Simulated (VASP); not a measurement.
SiO2, 12 atoms in the cell. Symmetry: P4_12_12, No. 92, tetragonal system. The conventional cell has a = 5.084 Å, b = 5.084 Å, c = 7.101 Å, α = 90.00°, β = 90.00°, γ = 90.00°. Within 2.2 Å of Si (site symmetry 2) lie 4 O at 1.62 to 1.63 Å. Within 2.2 Å of O (site symmetry 1) lie 2 Si at 1.62 to 1.63 Å. 

* Program: VASP 6.6.1
* Task: relaxation of cell and atoms
* Functional: r2SCAN
* Potentials or basis: VASP PAW PBE potentials, release 64 (Si, O)
* Cutoff: 600 eV
* k mesh: 4 × 4 × 4
* Occupations: fermi-dirac, width 0.02 eV
* Spin: no spin polarisation
* Dipole correction: no
* Further INCAR settings: ALGO = Normal; EDIFF = 1e-06; IBRION = 2; EDIFFG = -0.005; NSW = 80; ISIF = 3

Potentials or basis: VASP PAW PBE potentials, release 64 (Si, O).

Launch:

```bash
$ cat potpaw_PBE.64/Si/POTCAR potpaw_PBE.64/O/POTCAR > POTCAR
$ cp INCAR.step1 INCAR
$ mpirun -np 1 vasp_std > vasp.out
$ cp INCAR.step2 INCAR
$ mpirun -np 1 vasp_std > vasp.out
```

Hardware: 1 thread of Intel(R) Xeon(R) 6975P-C (Granite Rapids) (shared host).

Question: How long does it take, and how much memory?

Answer: It took 2.6 h on 1 thread of Intel(R) Xeon(R) 6975P-C (Granite Rapids), on a shared host, peak memory 0.41 GiB. Counts: k points 18, ion steps 52.
